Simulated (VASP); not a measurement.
# InSe2 (Pmn2_1) in VASP: notebook, part 2 of 2

VASP 6.6.1. Earlier steps stand in the parts before.

### Step 4. Single point, PBEsol (atoms displaced along several vibrational modes)

The input, INCAR:

```
SYSTEM = InSe2
PREC = Accurate
ENCUT = 500
EDIFF = 1E-6
ISMEAR = 0
SIGMA = 0.15
LREAL = .FALSE.
LASPH = .TRUE.
NELM = 120
ALGO = Normal
ISIF = 2
LWAVE = .FALSE.
LCHARG = .TRUE.
GGA = PS
LELF = .TRUE.
LVHAR = .TRUE.
NBANDS = 34
GGA_COMPAT = .FALSE.
```

The input, KPOINTS:

```
Automatic mesh
0
G
  10 10 4
  0 0 0
```

The input, POSCAR:

```
InSe2
1.0
    3.8326248902      0.0000000000      0.0000000000
    0.0000000000      3.8326248902      0.0000000000
    0.0000000000      0.0000000000      9.3391386540
In Se
2 4
Direct
    0.0552532584      0.5000000000      0.7051305665
    0.5552532584      0.0000000000      0.2948694335
    0.0449063814      0.5000000000      0.3669976376
    0.5449063814      0.0000000000      0.6330023624
   -0.1252405372      0.0000000000      0.0154189808
    0.3747594628      0.5000000000     -0.0154189808
```

Potentials or basis: VASP PAW PBE potentials, release 64 (In_d, Se).

On the command line:

```
$ cat potpaw_PBE.64/In_d/POTCAR potpaw_PBE.64/Se/POTCAR > POTCAR
$ mpirun -np 1 vasp_std > vasp.out
```

OUTCAR:

```text
SYSTEM = InSe2
   PREC = Accurate
   ENCUT = 500
   EDIFF = 1E-6
   ISMEAR = 0
   LREAL = .FALSE.
   LASPH = .TRUE.
   NELM = 120
   ISIF = 2
   GGA = PS

 ion  position               nearest neighbor table
   1  0.055  0.500  0.705-   4 2.77   4 2.77   4 2.82   4 2.82   6 2.88   3 3.16
   2  0.555  0.000  0.295-   3 2.77   3 2.77   3 2.82   3 2.82   5 2.88   4 3.16
   3  0.045  0.500  0.367-   2 2.77   2 2.77   2 2.82   2 2.82   1 3.16
   4  0.545  0.000  0.633-   1 2.77   1 2.77   1 2.82   1 2.82   2 3.16
   5  0.875  0.000  0.015-   6 2.73   6 2.73   6 2.73   6 2.73   2 2.88
   6  0.375  0.500  0.985-   5 2.73   5 2.73   5 2.73   5 2.73   1 2.88

  LATTYP: Found a simple tetragonal cell.
 ALAT       =     3.8326248902
 C/A-ratio  =     2.4367473785

  Lattice vectors:

 A1 = (   3.8326248902,   0.0000000000,   0.0000000000)
 A2 = (   0.0000000000,   3.8326248902,   0.0000000000)
 A3 = (   0.0000000000,   0.0000000000,   9.3391386540)

Analysis of symmetry for initial positions (statically):
=====================================================================
 Subroutine PRICEL returns:
 Original cell was already a primitive cell.

 Routine SETGRP: Setting up the symmetry group for a
 simple tetragonal supercell.

 Subroutine GETGRP returns: Found  4 space group operations
 (whereof  2 operations were pure point group operations)
 out of a pool of 16 trial point group operations.

The static configuration has the point symmetry C_1h.
 The point group associated with its full space group is C_2v.

Analysis of symmetry for dynamics (positions and initial velocities):
=====================================================================
 Subroutine PRICEL returns:
 Original cell was already a primitive cell.

 Routine SETGRP: Setting up the symmetry group for a
 simple tetragonal supercell.

 Subroutine GETGRP returns: Found  4 space group operations
 (whereof  2 operations were pure point group operations)
 out of a pool of 16 trial point group operations.

The dynamic configuration has the point symmetry C_1h.
 The point group associated with its full space group is C_2v.

 Subroutine INISYM returns: Found  4 space group operations
 (whereof  2 operations are pure point group operations),
 and found     1 'primitive' translations

----------------------------------------------------------------------------------------

                                     Primitive cell

  volume of cell :     137.1827

  direct lattice vectors                    reciprocal lattice vectors
     3.832624890  0.000000000  0.000000000     0.260917786  0.000000000  0.000000000
     0.000000000  3.832624890  0.000000000     0.000000000  0.260917786  0.000000000
     0.000000000  0.000000000  9.339138654     0.000000000  0.000000000  0.107076256

  length of vectors
     3.832624890  3.832624890  9.339138654     0.260917786  0.260917786  0.107076256

  position of ions in fractional coordinates (direct lattice)
     0.055253258  0.500000000  0.705130567
     0.555253258  0.000000000  0.294869433
     0.044906381  0.500000000  0.366997638
     0.544906381  0.000000000  0.633002362
     0.874759463  0.000000000  0.015418981
     0.374759463  0.500000000  0.984581019

  ion indices of the primitive-cell ions
   primitive index   ion index
[... 35 lines left out ...]
  0.000000  0.000000  0.000000      1.000000
  0.100000  0.000000  0.000000      2.000000
  0.000000  0.100000  0.000000      2.000000
  0.200000  0.000000  0.000000      2.000000
  0.000000  0.200000  0.000000      2.000000
  0.300000  0.000000  0.000000      2.000000
[... 16 lines left out ...]
 -0.200000  0.300000  0.000000      4.000000
  0.400000  0.200000  0.000000      4.000000
 [... further k-points ...]
   k-points           NKPTS =    108   k-points in BZ     NKDIM =    108   number of bands    NBANDS=     34
   number of dos      NEDOS =    301   number of ions     NIONS =      6
   total plane-waves  NPLWV =  54880
   dimension x,y,z NGX =    28 NGY =   28 NGZ =   70
   dimension x,y,z NGXF=    56 NGYF=   56 NGZF=  140
   ions per type =               2   4
   NGX,Y,Z   is equivalent  to a cutoff of  12.15, 12.15, 12.46 a.u.
   NGXF,Y,Z  is equivalent  to a cutoff of  24.29, 24.29, 24.92 a.u.
 SYSTEM =  InSe2
   PREC   = accura    normal or accurate (medium, high low for compatibility)
   ISTART =      0    job   : 0-new  1-cont  2-samecut
   ICHARG =      2    charge: 1-file 2-atom 10-const
   ISPIN  =      1    spin polarized calculation?
   LNONCOLLINEAR =      F non collinear calculations
   LSORBIT =      F    spin-orbit coupling
   LASPH  =      T    aspherical Exc in radial PAW
   ENCUT  =  500.0 eV  36.75 Ry    6.06 a.u.   6.99  6.99 17.03*2*pi/ulx,y,z
   NELM   =    120;   NELMIN=  2; NELMDL= -5     # of ELM steps
   EDIFF  = 0.1E-05   stopping-criterion for ELM
   LREAL  =      F    real-space projection
   EDIFFG = 0.1E-04   stopping-criterion for IOM
   NSW    =      0    number of steps for IOM
   IBRION =     -1    ionic relax: 0-MD 1-quasi-New 2-CG
   NFREE  =      0    steps in history (QN), initial steepest desc. (CG)
   ISIF   =      2    stress and relaxation
   ISYM   =      2    0-nonsym 1-usesym 2-fastsym
   POTIM  = 0.5000    time-step for ionic-motion
   TEBEG  =    0.0;   TEEND  =   0.0 temperature during run
   PSTRESS=    0.0 pullay stress
   NELECT =      50.0000    total number of electrons
   NUPDOWN=      -1.0000    fix difference up-down
   EMIN   =  10.00;   EMAX   =-10.00  energy-range for DOS
   EFERMI =   0.00;   METHOD = LEGACY
   ISMEAR =     0;   SIGMA  =   0.15  broadening in eV -4-tet -1-fermi 0-gaus
   EFERMI_NEDOS =   21; number of points for ismear=-14 and -15
   IALGO  =     38    algorithm
   IMIX   =      4    mixing-type and parameters
     AMIX     =   0.40;   BMIX     =  1.00
     AMIX_MAG =   1.60;   BMIX_MAG =  1.00
  volume/ion in A,a.u.               =      22.86       154.29
  Fermi-wavevector in a.u.,A,eV,Ry     =   1.169405  2.209855 18.606082  1.367508
  Thomas-Fermi vector in A             =   2.305878
   LORBIT       =      0    0 simple, 1 ext, 2 COOP (PROOUT), +10 PAW based schemes
   GGA     = PS    functional components
   LHFCALC =     F    Hartree Fock is set to
   AEXX    =    0.0000 exact exchange contribution
   IVDW    =     0    specifies the selected vdW correction
   LEPSILON=     F    determine dielectric tensor
   LRPA    =     F    only Hartree local field effects (RPA)
 non-spin polarized calculation
 Gauss-broadening in eV      SIGMA  =   0.15
  energy-cutoff  :      500.00
  volume of cell :      137.18
 maximum number of plane-waves:      3504
   NGX = 13   NGY = 13   NGZ = 35

 number of electron      49.9999986 magnetization

 Free energy of the ion-electron system (eV)
  ---------------------------------------------------
  ext. energy  EPLUGINS =         0.00000000
  ---------------------------------------------------
  free energy    TOTEN  =       -22.87844879 eV

  energy without entropy =      -22.85687065  energy(sigma->0) =      -22.86765972

 E-fermi :   5.6909     XC(G=0): -10.3212

 val. band max:        5.6640285228   @ k =   0.5000   0.2000   0.0000
 cond. band min:       5.6993391385   @ k =   0.1000   0.0000   0.2500
 fundamental gap:      0.0353106157
 Fermi energy:         5.6908578799

 k-point     1 :       0.0000    0.0000    0.0000
  band No.  band energies     occupation
      1      -9.9164      2.00000
      2      -9.0654      2.00000
      3      -8.9888      2.00000
      4      -8.8093      2.00000
      5      -8.8047      2.00000
      6      -8.7526      2.00000
[... 877 lines left out ...]
     33      11.5361      0.00000
     34      11.7977      0.00000

 [... further k-points ...]

------------------------ aborting loop because EDIFF is reached ----------------------------------------

  FORCE on cell =-STRESS in cart. coord.  units (eV):
  Direction    XX          YY          ZZ          XY          YZ          ZX
  --------------------------------------------------------------------------------------
  -------------------------------------------------------------------------------------
  Total       -0.4422507      1.2122373      1.2486019      0.0000000      0.0000000      0.0000000
  in kB       -5.1651111     14.1578976     14.5826051      0.0000000      0.0000000      0.0000000
  external PRESSURE =       7.8584638 kB  Pullay stress =       0.0000000 kB

 VOLUME and BASIS-vectors are now :
 -----------------------------------------------------------------------------
  energy-cutoff  :      500.00
  volume of cell :      137.18
      direct lattice vectors                 reciprocal lattice vectors
     3.832624890  0.000000000  0.000000000     0.260917786  0.000000000  0.000000000
     0.000000000  3.832624890  0.000000000     0.000000000  0.260917786  0.000000000
     0.000000000  0.000000000  9.339138654     0.000000000  0.000000000  0.107076256

 POSITION                                       TOTAL-FORCE (eV/Angst)
 -----------------------------------------------------------------------------------
      0.21177      1.91631      6.58531        -0.015047      0.000000     -0.133897
      2.12808      0.00000      2.75383        -0.015047      0.000000      0.133897
      0.17211      1.91631      3.42744         0.183906      0.000000     -0.016984
      2.08842      0.00000      5.91170         0.183906      0.000000      0.016984
      3.35262      0.00000      0.14400        -0.168858      0.000000     -0.175952
      1.43631      1.91631      9.19514        -0.168858      0.000000      0.175952
 -----------------------------------------------------------------------------------
    total drift:                                0.000159      0.000000      0.000004

  FREE ENERGIE OF THE ION-ELECTRON SYSTEM (eV)
  ---------------------------------------------------
  free  energy   TOTEN  =       -22.8784487858 eV

  energy  without entropy=      -22.8568706464  energy(sigma->0) =      -22.86765972
```

It took 7.6 min on 1 thread of Oxide Virtual Turin-like, shared host; peak memory 0.45 GiB.

What came out:

```
Free energy            : -22.8784 eV
Pressure               : 0.8 GPa
Largest force          : 0.244 eV/Å
Band gap on the k mesh : zero (bands 25 and 26 overlap by 1.93 eV)
```

Forces in eV/Å, atoms in the order of the input:
```
In  -0.015  0.000 -0.134
In  -0.015  0.000  0.134
Se   0.184  0.000 -0.017
Se   0.184  0.000  0.017
Se  -0.169  0.000 -0.176
Se  -0.169  0.000  0.176
```

Levels at points of the mesh, in eV from the Fermi level:
```tsv
k point	band 22	band 23	band 24	band 25	band 26	band 27	band 28	band 29
(0.00, 0.00, 0.00)	-2.19	-1.83	-1.81	0.10	0.75	2.54	2.72	3.31
(0.50, 0.00, 0.00)	-2.04	-1.04	-1.04	-0.99	-0.99	1.85	1.85	3.05
(0.00, 0.50, 0.00)	-1.95	-1.38	-1.38	-0.98	-0.98	2.19	2.19	2.95
(0.50, 0.50, 0.00)	-3.89	-1.79	-1.79	-0.97	-0.97	2.31	2.31	3.86
(0.00, 0.00, 0.50)	-1.78	-1.72	-0.87	-0.33	0.71	2.11	2.71	2.83
(0.50, 0.00, 0.50)	-1.78	-1.01	-1.01	-0.77	-0.77	1.22	1.22	3.62
(0.00, 0.50, 0.50)	-1.62	-1.16	-1.16	-0.95	-0.95	1.54	1.54	3.44
(0.50, 0.50, 0.50)	-3.69	-2.56	-2.56	-0.86	-0.86	2.92	2.92	4.75
```

Caveat: the cell differs from its parent crystal (atoms displaced along several vibrational modes); the PAW data sets were made with another functional, which shifts forces and pressure a little; spin-orbit coupling is left out, which moves the levels of the heavy elements.

### Step 5. The runs side by side

```csv
cell,gap on the mesh (eV),pressure (GPa),largest force (eV/Å)
"as given, atomic positions A",none,0.2,0.14
"as given, atomic positions B",none,0.2,0.14
"as given, atomic positions C",none,0.8,0.24
```

Alike in all rows: task single point; level PBEsol; potentials or basis VASP PAW PBE potentials, release 64 (In_d, Se); no spin polarisation; k mesh 10 × 10 × 4; cutoff (eV) 500; smearing gaussian 0.15 eV.

Caveats: the PAW data sets were made with another functional, which shifts forces and pressure a little; spin-orbit coupling is left out, which moves the levels of the heavy elements.

Absolute energies hang on the potentials; compare differences alone.

The gap in the log of VASP goes by the Fermi energy; the results here count the filled bands.